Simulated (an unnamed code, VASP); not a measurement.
Two plane-wave programs on CsCl

Contents of INCAR:

```
SYSTEM = CsCl
PREC = Accurate
ENCUT = 400
EDIFF = 1E-8
ISMEAR = -1
SIGMA = 0.02
LREAL = .FALSE.
LASPH = .TRUE.
NELM = 120
ALGO = Normal
ISIF = 2
LWAVE = .FALSE.
LCHARG = .FALSE.
LEFG = .TRUE.
NBANDS = 15
GGA_COMPAT = .FALSE.
```

File KPOINTS:

```
Automatic mesh
0
G
  6 6 6
  0 0 0
```

Contents of POSCAR:

```
CsCl
1.0
   -0.0351000000      3.4924500000      3.4924500000
    3.4924500000     -0.0351000000      3.4924500000
    3.4924500000      3.4924500000     -0.0351000000
Cs Cl
1 1
Direct
    0.0000000000      0.0000000000      0.0000000000
    0.5000000000      0.5000000000      0.5000000000
```

Input for the unnamed code:

```yaml
crystal:
  lattice:
    - [-0.0351, 3.49245, 3.49245]
    - [3.49245, -0.0351, 3.49245]
    - [3.49245, 3.49245, -0.0351]
  atoms:
    - { symbol: Cs, position: [0.0, 0.0, 0.0] }
    - { symbol: Cl, position: [0.5, 0.5, 0.5] }
kpoints:
  mp_grid: { grid: [6, 6, 6] }
scf:
  occupations: { method: fermi_dirac, width: 0.02 }
hamiltonian:
  xc: lda
  pseudopotentials: { kind: paw }
output:
  forces: true
  stress: true
  eigenvalues: true
  efg: { contact_densities: true }
```

Change from the starting cell: equal xy, yz and zx shear strains of -1 %, PAW files.

Alike in both runs: task electric field gradients; functional LDA; k mesh 6 × 6 × 6; occupations fermi-dirac, width 0.02 eV; no spin polarisation.

```csv
,VASP,unnamed code
version,VASP 6.6.1,unnamed code
potentials or method,"VASP PAW LDA potentials, release 64 (Cs_sv, Cl)","PAW with the unnamed code's default frozen-core files, scalar-relativistic"
plane-wave cutoff (eV),400,420
valence electrons in the cell,16,16
```

```csv
,VASP,unnamed code,unnamed code less VASP
gap on the k mesh at the Fermi level (eV),4.47,4.47,-0.002
pressure (GPa),-1.7,-1.7,-0.03
size of Vzz on the site where it differs most (V/Å²),4.5,4.7,+0.15
```

LDA's correlation is that of Perdew and Zunger in VASP and of Perdew and Wang (1992) in the unnamed code.

Spin-orbit coupling is off throughout.

Run times:

|  | unnamed code | VASP |
| --- | --- | --- |
| wall time | 3.5 s | not given |
| run on | 1 thread | 1 core |
| processor | Arm Neoverse V2 | Intel Xeon 8259CL |
| launch command | `dft run input.yaml --threads 1 --pin off --max-ram 3072MiB --backend cpu --events-out ev --progress --plain --runs-dir out` | `mpirun -np 1 vasp_std > vasp.out` |

Each time is that of a single run on a shared host, so it is rough. A run may also have computed things that aren't shown. The unnamed code was a development build.
